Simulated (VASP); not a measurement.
KTaO3, 5 atoms in the cell. It takes space group Pm-3m (No. 221, cubic). The conventional cell has a = 4.025 Å, b = 4.025 Å, c = 4.025 Å, α = 90.00°, β = 90.00°, γ = 90.00°. Within 3.7 Å of K (site symmetry m-3m) lie 12 O at 2.85 Å and 8 Ta at 3.49 Å. Ta (site symmetry m-3m) has 6 O at 2.01 Å within 2.7 Å. O (site symmetry 4/mmm) has 2 Ta at 2.01 Å within 2.7 Å. 

| Item | Value |
| --- | --- |
| Program | VASP 6.6.1 |
| Task | single point |
| Functional | LDA |
| Potentials or basis | VASP PAW LDA potentials, release 64 (K_sv, Ta_pv, O) |
| Cutoff | 600 eV |
| k mesh | 8 × 8 × 8 |
| Occupations | gaussian, width 0.02 eV |
| Spin | no spin polarisation |
| Dipole correction | no |
| Further INCAR settings | ALGO = Normal; EDIFF = 1e-06; NBANDS = 27 |

Potentials or basis: VASP PAW LDA potentials, release 64 (K_sv, Ta_pv, O).

The run is started by

```console
$ cat potpaw_LDA.64/K_sv/POTCAR potpaw_LDA.64/Ta_pv/POTCAR potpaw_LDA.64/O/POTCAR > POTCAR
$ mpirun -np 1 vasp_std > vasp.out
```

Hardware: 1 thread of Intel(R) Xeon(R) Processor (Emerald Rapids), on a shared host.

Estimate the wall time of this run.

Run time: 56 s on 1 thread of Intel(R) Xeon(R) Processor (Emerald Rapids), with other jobs on the host, peak memory 0.2 GiB. Counts: scf iterations 14, k points 35.
